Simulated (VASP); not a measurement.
# SiGe3Ru2 (P4/mmm) in VASP: single point with PBE

Aim: the single point of SiGe3Ru2 with PBE.

Program: VASP 6.6.1. These are calculated values, not measurements. Logs are shortened: lines on timing, memory, paths and dates and some standing lists are left out, and cuts for length are marked.

### Step 1. The cell of the first run

It takes space group P4/mmm (No. 123, tetragonal). The conventional cell has a = 3.629 Å, b = 3.629 Å, c = 8.977 Å, α = 90.00°, β = 90.00°, γ = 90.00°. Within 3.4 Å of Si (site symmetry 4/mmm) lie 4 Ge at 2.57 Å. Ge (site symmetry 4mm) has 4 Ru at 2.59 Å and 1 Ge at 2.64 Å within 3.4 Å. Within 3.4 Å of Ge (site symmetry 4/mmm) lie 4 Si at 2.57 Å and 2 Ge at 2.64 Å. Within 3.4 Å of Ru (site symmetry mmm) lie 4 Ru at 2.57 Å and 4 Ge at 2.59 Å.

### Step 2. Single point, PBE

File POSCAR:

```
SiGe3Ru2
1.0
    3.6293367653      0.0000000000      0.0000000000
    0.0000000000      3.6293367653      0.0000000000
    0.0000000000      0.0000000000      8.9769127157
Si Ge Ru
1 3 2
Direct
    0.0000000000      0.0000000000      0.0000000000
    0.5000000000      0.5000000000      0.7058870956
    0.5000000000      0.5000000000      0.2941129044
    0.5000000000      0.5000000000      0.0000000000
    0.0000000000      0.5000000000      0.5000000000
    0.5000000000      0.0000000000      0.5000000000
```

File INCAR.step1:

```
PREC = Accurate ; ENCUT = 410
EDIFF = 1E-6 ; ISMEAR = 0
SIGMA = 0.1 ; LREAL = F
LASPH = T ; NELM = 120
ALGO = Normal ; ISIF = 2
LWAVE = F ; LCHARG = T
LMAXMIX = 4 ; GGA = PE
NBANDS = 46 ; GGA_COMPAT = F
NEDOS = 2001 ; LORBIT = 11
```

File KPOINTS.step1:

```
Automatic mesh
0
Gamma
  10 10 4
```

File INCAR.step2:

```
PREC = Accurate ; ENCUT = 410
EDIFF = 1E-6 ; ISMEAR = -5
SIGMA = 0.1 ; LREAL = F
LASPH = T ; NELM = 120
ALGO = Normal ; ISIF = 2
LWAVE = F ; LCHARG = F
LMAXMIX = 4 ; GGA = PE
LORBIT = 10 ; NBANDS = 46
NEDOS = 1001 ; ICHARG = 11
GGA_COMPAT = F
```

File KPOINTS.step2:

```
Automatic mesh
0
Gamma
  15 15 6
```

Potentials or basis: VASP PAW PBE potentials, release 64 (Si, Ge_d, Ru_pv).

Command:

```sh
$ cat potpaw_PBE.64/Si/POTCAR potpaw_PBE.64/Ge_d/POTCAR potpaw_PBE.64/Ru_pv/POTCAR > POTCAR
$ cp INCAR.step1 INCAR
$ cp KPOINTS.step1 KPOINTS
$ mpirun -np 1 vasp_std > vasp.out
$ cp INCAR.step2 INCAR
$ cp KPOINTS.step2 KPOINTS
$ mpirun -np 1 vasp_std > vasp.out
```

OUTCAR:

```text
PREC = Accurate
   ENCUT = 410
   EDIFF = 1E-6
   ISMEAR = -5
   LREAL = F
   LASPH = T
   NELM = 120
   ISIF = 2
   GGA = PE
   LORBIT = 10
   ICHARG = 11

 ion  position               nearest neighbor table
   1  0.000  0.000  0.000-   4 2.57   4 2.57   4 2.57   4 2.57
   2  0.500  0.500  0.706-   5 2.59   6 2.59   6 2.59   5 2.59   4 2.64
   3  0.500  0.500  0.294-   5 2.59   6 2.59   6 2.59   5 2.59   4 2.64
   4  0.500  0.500  0.000-   1 2.57   1 2.57   1 2.57   1 2.57   3 2.64   2 2.64
   5  0.000  0.500  0.500-   6 2.57   6 2.57   6 2.57   6 2.57   2 2.59   3 2.59   2 2.59   3 2.59

   6  0.500  0.000  0.500-   5 2.57   5 2.57   5 2.57   5 2.57   3 2.59   3 2.59   2 2.59   2 2.59

  LATTYP: Found a simple tetragonal cell.
 ALAT       =     3.6293367653
 C/A-ratio  =     2.4734306283

  Lattice vectors:

 A1 = (   3.6293367653,   0.0000000000,   0.0000000000)
 A2 = (   0.0000000000,   3.6293367653,   0.0000000000)
 A3 = (   0.0000000000,   0.0000000000,   8.9769127157)

Analysis of symmetry for initial positions (statically):
=====================================================================
 Subroutine PRICEL returns:
 Original cell was already a primitive cell.

 Routine SETGRP: Setting up the symmetry group for a
 simple tetragonal supercell.

 Subroutine GETGRP returns: Found 16 space group operations
 (whereof 16 operations were pure point group operations)
 out of a pool of 16 trial point group operations.

The static configuration has the point symmetry D_4h.

Analysis of symmetry for dynamics (positions and initial velocities):
=====================================================================
 Subroutine PRICEL returns:
 Original cell was already a primitive cell.

 Routine SETGRP: Setting up the symmetry group for a
 simple tetragonal supercell.

 Subroutine GETGRP returns: Found 16 space group operations
 (whereof 16 operations were pure point group operations)
 out of a pool of 16 trial point group operations.

The dynamic configuration has the point symmetry D_4h.

 Subroutine INISYM returns: Found 16 space group operations
 (whereof 16 operations are pure point group operations),
 and found     1 'primitive' translations

----------------------------------------------------------------------------------------

                                     Primitive cell

  volume of cell :     118.2447

  direct lattice vectors                    reciprocal lattice vectors
     3.629336765  0.000000000  0.000000000     0.275532436  0.000000000  0.000000000
     0.000000000  3.629336765  0.000000000     0.000000000  0.275532436  0.000000000
     0.000000000  0.000000000  8.976912716     0.000000000  0.000000000  0.111396872

  length of vectors
     3.629336765  3.629336765  8.976912716     0.275532436  0.275532436  0.111396872

  position of ions in fractional coordinates (direct lattice)
     0.000000000  0.000000000  0.000000000
     0.500000000  0.500000000  0.705887096
     0.500000000  0.500000000  0.294112904
     0.500000000  0.500000000  0.000000000
     0.000000000  0.500000000  0.500000000
     0.500000000  0.000000000  0.500000000

  ion indices of the primitive-cell ions
   primitive index   ion index
                 1           1
                 2           2
                 3           3
                 4           4
                 5           5
                 6           6

----------------------------------------------------------------------------------------

 KPOINTS: Automatic mesh

Automatic generation of k-mesh.
 Grid dimensions read from file:
 generate k-points for:   15   15    6

 Generating k-lattice:

  Cartesian coordinates                     Fractional coordinates (reciprocal lattice)
     0.018368829  0.000000000  0.000000000     0.066666667  0.000000000  0.000000000
     0.000000000  0.018368829  0.000000000     0.000000000  0.066666667  0.000000000
     0.000000000  0.000000000  0.018566145     0.000000000  0.000000000  0.166666667

  Length of vectors
     0.018368829  0.018368829  0.018566145

  Shift w.r.t. Gamma in fractional coordinates (k-lattice)
     0.000000000  0.000000000  0.000000000

 TETIRR: Found   2019 inequivalent tetrahedra from     8100

 Subroutine IBZKPT returns following result:
 ===========================================

 Found    144 irreducible k-points:

 Following reciprocal coordinates:
            Coordinates               Weight
  0.000000  0.000000  0.000000      1.000000
  0.066667  0.000000  0.000000      4.000000
  0.133333  0.000000  0.000000      4.000000
  0.200000  0.000000  0.000000      4.000000
  0.266667  0.000000  0.000000      4.000000
  0.333333  0.000000  0.000000      4.000000
[... 16 lines left out ...]
  0.266667  0.200000  0.000000      8.000000
  0.333333  0.200000  0.000000      8.000000
 [... further k-points ...]
   k-points           NKPTS =    144   k-points in BZ     NKDIM =    144   number of bands    NBANDS=     46
   number of dos      NEDOS =   1001   number of ions     NIONS =      6
   total plane-waves  NPLWV =  34560
   dimension x,y,z NGX =    24 NGY =   24 NGZ =   60
   dimension x,y,z NGXF=    48 NGYF=   48 NGZF=  120
   ions per type =               1   3   2
   NGX,Y,Z   is equivalent  to a cutoff of  10.99, 10.99, 11.11 a.u.
   NGXF,Y,Z  is equivalent  to a cutoff of  21.99, 21.99, 22.22 a.u.
 SYSTEM =  unknown system
   PREC   = accura    normal or accurate (medium, high low for compatibility)
   ISTART =      0    job   : 0-new  1-cont  2-samecut
   ICHARG =     11    charge: 1-file 2-atom 10-const
   ISPIN  =      1    spin polarized calculation?
   LNONCOLLINEAR =      F non collinear calculations
   LSORBIT =      F    spin-orbit coupling
   LASPH  =      T    aspherical Exc in radial PAW
   ENCUT  =  410.0 eV  30.13 Ry    5.49 a.u.   5.99  5.99 14.82*2*pi/ulx,y,z
   NELM   =    120;   NELMIN=  2; NELMDL=  0     # of ELM steps
   EDIFF  = 0.1E-05   stopping-criterion for ELM
   LREAL  =      F    real-space projection
   EDIFFG = 0.1E-04   stopping-criterion for IOM
   NSW    =      0    number of steps for IOM
   IBRION =     -1    ionic relax: 0-MD 1-quasi-New 2-CG
   NFREE  =      0    steps in history (QN), initial steepest desc. (CG)
   ISIF   =      2    stress and relaxation
   ISYM   =      2    0-nonsym 1-usesym 2-fastsym
   POTIM  = 0.5000    time-step for ionic-motion
   TEBEG  =    0.0;   TEEND  =   0.0 temperature during run
   PSTRESS=    0.0 pullay stress
   NELECT =      74.0000    total number of electrons
   NUPDOWN=      -1.0000    fix difference up-down
   EMIN   =  10.00;   EMAX   =-10.00  energy-range for DOS
   EFERMI =   0.00;   METHOD = LEGACY
   ISMEAR =    -5;   SIGMA  =   0.10  broadening in eV -4-tet -1-fermi 0-gaus
   EFERMI_NEDOS =   21; number of points for ismear=-14 and -15
   IALGO  =     38    algorithm
   IMIX   =      4    mixing-type and parameters
     AMIX     =   0.40;   BMIX     =  1.00
     AMIX_MAG =   1.60;   BMIX_MAG =  1.00
  volume/ion in A,a.u.               =      19.71       132.99
  Fermi-wavevector in a.u.,A,eV,Ry     =   1.400312  2.646206 26.679316  1.960874
  Thomas-Fermi vector in A             =   2.523285
   LORBIT       =     10    0 simple, 1 ext, 2 COOP (PROOUT), +10 PAW based schemes
   GGA     = PE    functional components
   LHFCALC =     F    Hartree Fock is set to
   AEXX    =    0.0000 exact exchange contribution
   IVDW    =     0    specifies the selected vdW correction
   LEPSILON=     F    determine dielectric tensor
   LRPA    =     F    only Hartree local field effects (RPA)
 non-spin polarized calculation
 Fermi weights with tetrahedron method with Bloechl corrections
  energy-cutoff  :      410.00
  volume of cell :      118.24
 maximum number of plane-waves:      2256
 NGX is ok and might be reduce to    24

 number of electron      74.0000038 magnetization

 Free energy of the ion-electron system (eV)
  ---------------------------------------------------
  ext. energy  EPLUGINS =         0.00000000
  ---------------------------------------------------
  free energy    TOTEN  =       -34.27281629 eV

  energy without entropy =      -34.27281629  energy(sigma->0) =      -34.27281629

 E-fermi :   6.4398     XC(G=0): -10.8603

 val. band max:        6.4755939780   @ k =   0.2667   0.2667   0.0000
 cond. band min:       6.3988506895   @ k =   0.3333   0.0000   0.3333
 fundamental gap:     -0.0767432885
 Fermi energy:         6.4397720518

 k-point     1 :       0.0000    0.0000    0.0000
  band No.  band energies     occupation
      1     -36.5761      2.00000
      2     -36.5761      2.00000
      3     -36.1722      2.00000
      4     -35.9760      2.00000
      5     -35.8045      2.00000
      6     -35.8045      2.00000
[... 38 lines left out ...]
     45      10.6858      0.00000
     46      11.8741      0.00000

 k-point     2 :       0.0667    0.0000    0.0000
  band No.  band energies     occupation
      1     -36.5693      2.00000
      2     -36.5685      2.00000
      3     -36.1701      2.00000
      4     -35.9780      2.00000
      5     -35.8139      2.00000
      6     -35.8129      2.00000
[... 38 lines left out ...]
     45      10.7123      0.00000
     46      12.0035      0.00000

 k-point     3 :       0.1333    0.0000    0.0000
  band No.  band energies     occupation
      1     -36.5496      2.00000
      2     -36.5460      2.00000
      3     -36.1636      2.00000
      4     -35.9843      2.00000
      5     -35.8410      2.00000
      6     -35.8373      2.00000
[... 38 lines left out ...]
     45      11.1926      0.00000
     46      12.2484      0.00000

 k-point     4 :       0.2000    0.0000    0.0000
  band No.  band energies     occupation
      1     -36.5174      2.00000
      2     -36.5099      2.00000
      3     -36.1531      2.00000
      4     -35.9944      2.00000
      5     -35.8835      2.00000
      6     -35.8763      2.00000
[... 920 lines left out ...]
     45      11.1683      0.00000
     46      12.9458      0.00000

 k-point    23 :       0.2667    0.2000    0.0000
  band No.  band energies     occupation
      1     -36.6302      2.00000
      2     -36.2238      2.00000
      3     -36.1874      2.00000
      4     -36.1259      2.00000
      5     -36.0199      2.00000
      6     -35.7725      2.00000
[... 38 lines left out ...]
     45      10.9849      0.00000
     46      12.7337      0.00000

 k-point    24 :       0.3333    0.2000    0.0000
  band No.  band energies     occupation
      1     -36.6229      2.00000
      2     -36.2672      2.00000
      3     -36.1459      2.00000
      4     -36.1122      2.00000
      5     -36.0329      2.00000
      6     -35.7874      2.00000
[... 38 lines left out ...]
     45      11.6345      0.00000
     46      11.9733      0.00000

 [... further k-points ...]

------------------------ aborting loop because EDIFF is reached ----------------------------------------

  FORCE on cell =-STRESS in cart. coord.  units (eV):
  Direction    XX          YY          ZZ          XY          YZ          ZX
  --------------------------------------------------------------------------------------
  -------------------------------------------------------------------------------------
  Total       -0.1656173     -0.1656173      1.0982791      0.0000000      0.0000000      0.0000000
  in kB       -2.2440617     -2.2440617     14.8813302      0.0000000      0.0000000      0.0000000
  external PRESSURE =       3.4644023 kB  Pullay stress =       0.0000000 kB

 VOLUME and BASIS-vectors are now :
 -----------------------------------------------------------------------------
  energy-cutoff  :      410.00
  volume of cell :      118.24
      direct lattice vectors                 reciprocal lattice vectors
     3.629336765  0.000000000  0.000000000     0.275532436  0.000000000  0.000000000
     0.000000000  3.629336765  0.000000000     0.000000000  0.275532436  0.000000000
     0.000000000  0.000000000  8.976912716     0.000000000  0.000000000  0.111396872

 POSITION                                       TOTAL-FORCE (eV/Angst)
 -----------------------------------------------------------------------------------
      0.00000      0.00000      0.00000         0.000000      0.000000      0.000000
      1.81467      1.81467      6.33669         0.000000     -0.000000     -0.073148
      1.81467      1.81467      2.64023         0.000000      0.000000      0.073148
      1.81467      1.81467      0.00000         0.000000      0.000000      0.000000
      0.00000      1.81467      4.48846         0.000000      0.000000      0.000000
      1.81467      0.00000      4.48846         0.000000      0.000000      0.000000
 -----------------------------------------------------------------------------------
    total drift:                                0.000000     -0.000000     -0.000000

  FREE ENERGIE OF THE ION-ELECTRON SYSTEM (eV)
  ---------------------------------------------------
  free  energy   TOTEN  =       -34.2728162929 eV

  energy  without entropy=      -34.2728162929  energy(sigma->0) =      -34.27281629

 total charge

# of ion       s       p       d       tot
------------------------------------------
    1        0.842   0.716   0.000   1.558
    2        1.207   1.035  10.040  12.282
    3        1.207   1.035  10.040  12.282
    4        1.160   1.114  10.053  12.326
    5        0.379   6.221   6.116  12.716
    6        0.379   6.221   6.116  12.716
--------------------------------------------------
tot          5.174  16.342  42.365  63.881
```

Run time: 9.7 min. Hardware: 1 thread of Oxide Virtual Turin-like, shared host; peak memory 0.48 GiB.

Results:

- Valence electrons inside the program's atomic spheres: Si 1.56; Ge 12.28, 12.33 (each value once); Ru 12.72

Levels at points of the mesh, in eV from the Fermi level:
```csv
k point,band 34,band 35,band 36,band 37,band 38,band 39,band 40,band 41
"(0.00, 0.00, 0.00)",-0.59,0.05,0.05,0.06,1.48,1.95,1.95,2.29
"(0.00, 0.00, 0.50)",-0.58,0.06,0.06,1.08,1.48,1.58,1.58,1.58
```
